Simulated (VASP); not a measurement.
# Yb4HOs (F-43m) in VASP: further runs

Runs on Yb4HOs. Level: PBE. Tasks: single point.

Everything below comes from runs of VASP 6.6.1. Logs are shortened: lines on timing, memory, paths and dates and some standing lists are left out, and cuts for length are marked.

## Step 1: The cell of the first run

It takes space group F-43m (No. 216, cubic). Conventional cell: a = 7.676 Å, b = 7.676 Å, c = 7.676 Å, α = 90.00°, β = 90.00°, γ = 90.00°. Within 2.2 Å of Yb (site symmetry 3m) lie 1 H at 1.69 Å. Within 2.2 Å of H (site symmetry -43m) lie 4 Yb at 1.69 Å. Os (site symmetry -43m) has 12 Yb at 3.18 Å and 6 H at 3.84 Å within 4.2 Å.

## Step 2: Single point, PBE

INCAR

```
SYSTEM = Yb4HOs
ALGO = Normal ; EDIFF = 1E-6
ENCUT = 520 ; GGA = PE
ISIF = 2 ; ISMEAR = 0
LASPH = .TRUE. ; LCHARG = .FALSE.
LREAL = .FALSE. ; LWAVE = .FALSE.
NBANDS = 62 ; NELM = 60
PREC = Accurate ; SIGMA = 0.1
```

KPOINTS

```
k-points
0
G
  4 4 4
  0 0 0
```

POSCAR

```
Yb4HOs
1.0
    0.0000000000      3.8381025700      3.8381025700
    3.8381025700      0.0000000000      3.8381025700
    3.8381025700      3.8381025700      0.0000000000
Yb H Os
4 1 1
Direct
    0.6189999900      0.1270000000      0.1270000000
    0.1270000000      0.1270000000      0.1270000000
    0.1270000000      0.6189999900      0.1270000000
    0.1270000000      0.1270000000      0.6189999900
    0.0000000000      0.0000000000      0.0000000000
    0.5000000000      0.5000000000      0.5000000000
```

Potentials or basis: VASP PAW PBE potentials, release 64 (Yb, H, Os).

On the command line:

```sh
cat potpaw_PBE.64/Yb/POTCAR potpaw_PBE.64/H/POTCAR potpaw_PBE.64/Os/POTCAR > POTCAR
mpirun -np 1 vasp_std > vasp.out
```

OUTCAR:

```text
SYSTEM = Yb4HOs
   EDIFF = 1E-6
   ENCUT = 520
   GGA = PE
   ISIF = 2
   ISMEAR = 0
   LASPH = .TRUE.
   LREAL = .FALSE.
   NELM = 60
   PREC = Accurate

 ion  position               nearest neighbor table
   1  0.619  0.127  0.127-   5 1.69   3 2.67   4 2.67   2 2.67   4 2.76   3 2.76   2 2.76   6 3.18
                             6 3.18   6 3.18
   2  0.127  0.127  0.127-   5 1.69   3 2.67   4 2.67   1 2.67   4 2.76   3 2.76   1 2.76   6 3.18
                             6 3.18   6 3.18
   3  0.127  0.619  0.127-   5 1.69   2 2.67   4 2.67   1 2.67   2 2.76   4 2.76   1 2.76   6 3.18
                             6 3.18   6 3.18
   4  0.127  0.127  0.619-   5 1.69   2 2.67   3 2.67   1 2.67   2 2.76   3 2.76   1 2.76   6 3.18
                             6 3.18   6 3.18
   5  0.000  0.000  0.000-   2 1.69   1 1.69   3 1.69   4 1.69
   6  0.500  0.500  0.500-   3 3.18   4 3.18   1 3.18   4 3.18   1 3.18   3 3.18   2 3.18   2 3.18
                             2 3.18   1 3.18   3 3.18   4 3.18

  LATTYP: Found a face centered cubic cell.
 ALAT       =     7.6762051400

  Lattice vectors:

 A1 = (   0.0000000000,   3.8381025700,   3.8381025700)
 A2 = (   3.8381025700,   0.0000000000,   3.8381025700)
 A3 = (   3.8381025700,   3.8381025700,   0.0000000000)

Analysis of symmetry for initial positions (statically):
=====================================================================
 Subroutine PRICEL returns:
 Original cell was already a primitive cell.

 Routine SETGRP: Setting up the symmetry group for a
 face centered cubic supercell.

 Subroutine GETGRP returns: Found 24 space group operations
 (whereof 24 operations were pure point group operations)
 out of a pool of 48 trial point group operations.

The static configuration has the point symmetry T_d .

Analysis of symmetry for dynamics (positions and initial velocities):
=====================================================================
 Subroutine PRICEL returns:
 Original cell was already a primitive cell.

 Routine SETGRP: Setting up the symmetry group for a
 face centered cubic supercell.

 Subroutine GETGRP returns: Found 24 space group operations
 (whereof 24 operations were pure point group operations)
 out of a pool of 48 trial point group operations.

The dynamic configuration has the point symmetry T_d .

 Subroutine INISYM returns: Found 24 space group operations
 (whereof 24 operations are pure point group operations),
 and found     1 'primitive' translations

----------------------------------------------------------------------------------------

                                     Primitive cell

  volume of cell :     113.0784

  direct lattice vectors                    reciprocal lattice vectors
     0.000000000  3.838102570  3.838102570    -0.130272704  0.130272704  0.130272704
     3.838102570  0.000000000  3.838102570     0.130272704 -0.130272704  0.130272704
     3.838102570  3.838102570  0.000000000     0.130272704  0.130272704 -0.130272704

  length of vectors
     5.427896708  5.427896708  5.427896708     0.225638942  0.225638942  0.225638942

  position of ions in fractional coordinates (direct lattice)
     0.618999990  0.127000000  0.127000000
     0.127000000  0.127000000  0.127000000
     0.127000000  0.618999990  0.127000000
     0.127000000  0.127000000  0.618999990
     0.000000000  0.000000000  0.000000000
     0.500000000  0.500000000  0.500000000

  ion indices of the primitive-cell ions
   primitive index   ion index
                 1           1
                 2           2
                 3           3
                 4           4
                 5           5
                 6           6

----------------------------------------------------------------------------------------

 KPOINTS: k-points

Automatic generation of k-mesh.
 Grid dimensions read from file:
 generate k-points for:    4    4    4

 Generating k-lattice:

  Cartesian coordinates                     Fractional coordinates (reciprocal lattice)
    -0.032568176  0.032568176  0.032568176     0.250000000  0.000000000  0.000000000
     0.032568176 -0.032568176  0.032568176     0.000000000  0.250000000  0.000000000
     0.032568176  0.032568176 -0.032568176     0.000000000  0.000000000  0.250000000

  Length of vectors
     0.056409736  0.056409736  0.056409736

  Shift w.r.t. Gamma in fractional coordinates (k-lattice)
     0.000000000  0.000000000  0.000000000

 Subroutine IBZKPT returns following result:
 ===========================================

 Found      8 irreducible k-points:

 Following reciprocal coordinates:
            Coordinates               Weight
  0.000000  0.000000  0.000000      1.000000
  0.250000  0.000000  0.000000      8.000000
  0.500000  0.000000  0.000000      4.000000
  0.250000  0.250000  0.000000      6.000000
  0.500000  0.250000  0.000000     24.000000
 -0.250000  0.250000  0.000000     12.000000
  0.500000  0.500000  0.000000      3.000000
 -0.250000  0.500000  0.250000      6.000000
   k-points           NKPTS =      8   k-points in BZ     NKDIM =      8   number of bands    NBANDS=     62
   number of dos      NEDOS =    301   number of ions     NIONS =      6
   total plane-waves  NPLWV =  64000
   dimension x,y,z NGX =    40 NGY =   40 NGZ =   40
   dimension x,y,z NGXF=    80 NGYF=   80 NGZF=   80
   ions per type =               4   1   1
   NGX,Y,Z   is equivalent  to a cutoff of  12.25, 12.25, 12.25 a.u.
   NGXF,Y,Z  is equivalent  to a cutoff of  24.50, 24.50, 24.50 a.u.
 SYSTEM =  Yb4HOs
   PREC   = accura    normal or accurate (medium, high low for compatibility)
   ISTART =      0    job   : 0-new  1-cont  2-samecut
   ICHARG =      2    charge: 1-file 2-atom 10-const
   ISPIN  =      1    spin polarized calculation?
   LNONCOLLINEAR =      F non collinear calculations
   LSORBIT =      F    spin-orbit coupling
   LASPH  =      T    aspherical Exc in radial PAW
   ENCUT  =  520.0 eV  38.22 Ry    6.18 a.u.  10.09 10.09 10.09*2*pi/ulx,y,z
   NELM   =     60;   NELMIN=  2; NELMDL= -5     # of ELM steps
   EDIFF  = 0.1E-05   stopping-criterion for ELM
   LREAL  =      F    real-space projection
   EDIFFG = 0.1E-04   stopping-criterion for IOM
   NSW    =      0    number of steps for IOM
   IBRION =     -1    ionic relax: 0-MD 1-quasi-New 2-CG
   NFREE  =      0    steps in history (QN), initial steepest desc. (CG)
   ISIF   =      2    stress and relaxation
   ISYM   =      2    0-nonsym 1-usesym 2-fastsym
   POTIM  = 0.5000    time-step for ionic-motion
   TEBEG  =    0.0;   TEEND  =   0.0 temperature during run
   PSTRESS=    0.0 pullay stress
   NELECT =     105.0000    total number of electrons
   NUPDOWN=      -1.0000    fix difference up-down
   EMIN   =  10.00;   EMAX   =-10.00  energy-range for DOS
   EFERMI =   0.00;   METHOD = LEGACY
   ISMEAR =     0;   SIGMA  =   0.10  broadening in eV -4-tet -1-fermi 0-gaus
   EFERMI_NEDOS =   21; number of points for ismear=-14 and -15
   IALGO  =     38    algorithm
   IMIX   =      4    mixing-type and parameters
     AMIX     =   0.40;   BMIX     =  1.00
     AMIX_MAG =   1.60;   BMIX_MAG =  1.00
  volume/ion in A,a.u.               =      18.85       127.18
  Fermi-wavevector in a.u.,A,eV,Ry     =   1.597146  3.018169 34.706777  2.550876
  Thomas-Fermi vector in A             =   2.694798
   LORBIT       =      0    0 simple, 1 ext, 2 COOP (PROOUT), +10 PAW based schemes
   GGA     = PE    functional components
   LHFCALC =     F    Hartree Fock is set to
   AEXX    =    0.0000 exact exchange contribution
   IVDW    =     0    specifies the selected vdW correction
   LEPSILON=     F    determine dielectric tensor
   LRPA    =     F    only Hartree local field effects (RPA)
 non-spin polarized calculation
 Gauss-broadening in eV      SIGMA  =   0.10
  energy-cutoff  :      520.00
  volume of cell :      113.08
 maximum number of plane-waves:      3071
   NGX = 21   NGY = 21   NGZ = 21

 number of electron     105.0000004 magnetization

 Free energy of the ion-electron system (eV)
  ---------------------------------------------------
  ext. energy  EPLUGINS =         0.00000000
  ---------------------------------------------------
  free energy    TOTEN  =       -19.11341036 eV

  energy without entropy =      -19.07782117  energy(sigma->0) =      -19.09561577

 E-fermi :   2.9933     XC(G=0): -11.4615

 val. band max:        2.9931726032   @ k =  -0.2500   0.2500   0.0000
 cond. band min:       3.0044646904   @ k =  -0.2500   0.5000   0.2500
 fundamental gap:      0.0112920872
 Fermi energy:         2.9933090119

 k-point     1 :       0.0000    0.0000    0.0000
  band No.  band energies     occupation
      1     -49.0769      2.00000
      2     -48.5515      2.00000
      3     -48.5515      2.00000
      4     -48.5515      2.00000
      5     -24.5497      2.00000
      6     -22.1356      2.00000
[... 54 lines left out ...]
     61       8.6778      0.00000
     62       8.6778      0.00000

 k-point     2 :       0.2500    0.0000    0.0000
  band No.  band energies     occupation
      1     -49.0249      2.00000
      2     -48.6085      2.00000
      3     -48.5517      2.00000
      4     -48.5517      2.00000
      5     -24.2362      2.00000
      6     -22.0967      2.00000
[... 54 lines left out ...]
     61       7.4374      0.00000
     62       7.7125      0.00000

 k-point     3 :       0.5000    0.0000    0.0000
  band No.  band energies     occupation
      1     -48.9523      2.00000
      2     -48.6862      2.00000
      3     -48.5519      2.00000
      4     -48.5519      2.00000
      5     -23.8315      2.00000
      6     -21.9311      2.00000
[... 314 lines left out ...]
     61       6.4621      0.00000
     62       6.8504      0.00000

 k-point     8 :      -0.2500    0.5000    0.2500
  band No.  band energies     occupation
      1     -48.8494      2.00000
      2     -48.7919      2.00000
      3     -48.5525      2.00000
      4     -48.5524      2.00000
      5     -23.1015      2.00000
      6     -22.8789      2.00000
[... 54 lines left out ...]
     61       6.3970      0.00000
     62       6.4306      0.00000

------------------------ aborting loop because EDIFF is reached ----------------------------------------

  FORCE on cell =-STRESS in cart. coord.  units (eV):
  Direction    XX          YY          ZZ          XY          YZ          ZX
  --------------------------------------------------------------------------------------
  -------------------------------------------------------------------------------------
  Total       17.8186564     17.8186564     17.8186564      0.0000000      0.0000000     -0.0000000
  in kB      252.4676914    252.4676914    252.4676914      0.0000000      0.0000000     -0.0000000
  external PRESSURE =     252.4676914 kB  Pullay stress =       0.0000000 kB

 VOLUME and BASIS-vectors are now :
 -----------------------------------------------------------------------------
  energy-cutoff  :      520.00
  volume of cell :      113.08
      direct lattice vectors                 reciprocal lattice vectors
     0.000000000  3.838102570  3.838102570    -0.130272704  0.130272704  0.130272704
     3.838102570  0.000000000  3.838102570     0.130272704 -0.130272704  0.130272704
     3.838102570  3.838102570  0.000000000     0.130272704  0.130272704 -0.130272704

 POSITION                                       TOTAL-FORCE (eV/Angst)
 -----------------------------------------------------------------------------------
      0.97488      2.86322      2.86322         1.345742     -1.345742     -1.345742
      0.97488      0.97488      0.97488         1.345742      1.345742      1.345742
      2.86322      0.97488      2.86322        -1.345742      1.345742     -1.345742
      2.86322      2.86322      0.97488        -1.345742     -1.345742      1.345742
      0.00000      0.00000      0.00000        -0.000000     -0.000000     -0.000000
      3.83810      3.83810      3.83810        -0.000000     -0.000000     -0.000000
 -----------------------------------------------------------------------------------
    total drift:                                0.000270      0.000270      0.000270

  FREE ENERGIE OF THE ION-ELECTRON SYSTEM (eV)
  ---------------------------------------------------
  free  energy   TOTEN  =       -19.1134103632 eV

  energy  without entropy=      -19.0778211693  energy(sigma->0) =      -19.09561577
```

It took 2.4 min on 1 thread of Intel Xeon 6975P-C (Granite Rapids), shared host; peak memory 0.27 GiB.

What came out:

- Free energy: -19.1134 eV
- Pressure: 25.2 GPa
- Largest force: 2.331 eV/Å

Forces in eV/Å, atoms in the order of the input:
```
Yb   1.346 -1.346 -1.346
Yb   1.346  1.346  1.346
Yb  -1.346  1.346 -1.346
Yb  -1.346 -1.346  1.346
H    0.000  0.000  0.000
Os   0.000  0.000  0.000
```

Caveat: spin-orbit coupling is left out, which moves the levels of the heavy elements; without U or exact exchange the f levels are misplaced, which can close gaps and shift moments and volumes; forces of over 1 eV/Å act on the atoms, so gaps and moduli don't describe the material at rest. Spin polarisation is off, so any magnetic state and its effect on volume and gap are missing.

## Step 3: Single point, PBE

This run uses another cell than the first one, of 29.09 Å³/atom, 1.543 times its volume.

INCAR

```
SYSTEM = Yb4HOs
ALGO = Normal ; EDIFF = 1E-7
ENCUT = 520 ; GGA = PE
ISIF = 2 ; ISMEAR = 0
LASPH = .TRUE. ; LCHARG = .TRUE.
LELF = .TRUE. ; LREAL = .FALSE.
LVHAR = .TRUE. ; LWAVE = .FALSE.
NBANDS = 62 ; NELM = 80
PREC = Accurate ; SIGMA = 0.1
```

KPOINTS is that of step 2.

POSCAR

```
Yb4HOs
1.0
    0.0000000000      4.4355111118      4.4355111118
    4.4355111118      0.0000000000      4.4355111118
    4.4355111118      4.4355111118      0.0000000000
Yb H Os
4 1 1
Direct
    0.6138323484      0.1287225505      0.1287225505
    0.1287225505      0.1287225505      0.1287225505
    0.1287225505      0.6138323484      0.1287225505
    0.1287225505      0.1287225505      0.6138323484
    0.0000000000      0.0000000000      0.0000000000
    0.5000000000      0.5000000000      0.5000000000
```

Potentials or basis: VASP PAW PBE potentials, release 64 (Yb, H, Os).

On the command line:

```sh
cat potpaw_PBE.64/Yb/POTCAR potpaw_PBE.64/H/POTCAR potpaw_PBE.64/Os/POTCAR > POTCAR
mpirun -np 1 vasp_std > vasp.out
```

Wall time 6.8 min (1 thread of Intel Xeon 6975P-C (Granite Rapids), shared host); peak memory 0.37 GiB.

It converged, with:

| Item | Value |
| --- | --- |
| Free energy | -22.5146 eV |
| Pressure | -0.2 GPa |
| Largest force | 0.059 eV/Å |

Forces in eV/Å, atoms in the order of the input:
```
Yb  -0.034  0.034  0.034
Yb  -0.034 -0.034 -0.034
Yb   0.034 -0.034  0.034
Yb   0.034  0.034 -0.034
H    0.000  0.000  0.000
Os   0.000  0.000  0.000
```

Levels at points of the mesh, in eV from the Fermi level:
| k point | band 50 | band 51 | band 52 | band 53 | band 54 | band 55 |
| --- | --- | --- | --- | --- | --- | --- |
| (0.00, 0.00, 0.00) | -0.32 | -0.29 | -0.09 | -0.09 | -0.09 | 0.36 |
| (0.50, 0.00, 0.00) | -0.30 | -0.30 | -0.30 | 0.31 | 0.68 | 0.68 |
| (0.50, 0.50, 0.00) | -0.32 | -0.32 | -0.29 | 0.03 | 0.03 | 0.48 |

Caveat: spin-orbit coupling is left out, which moves the levels of the heavy elements; without U or exact exchange the f levels are misplaced, which can close gaps and shift moments and volumes. Spin polarisation is off, so any magnetic state and its effect on volume and gap are missing.
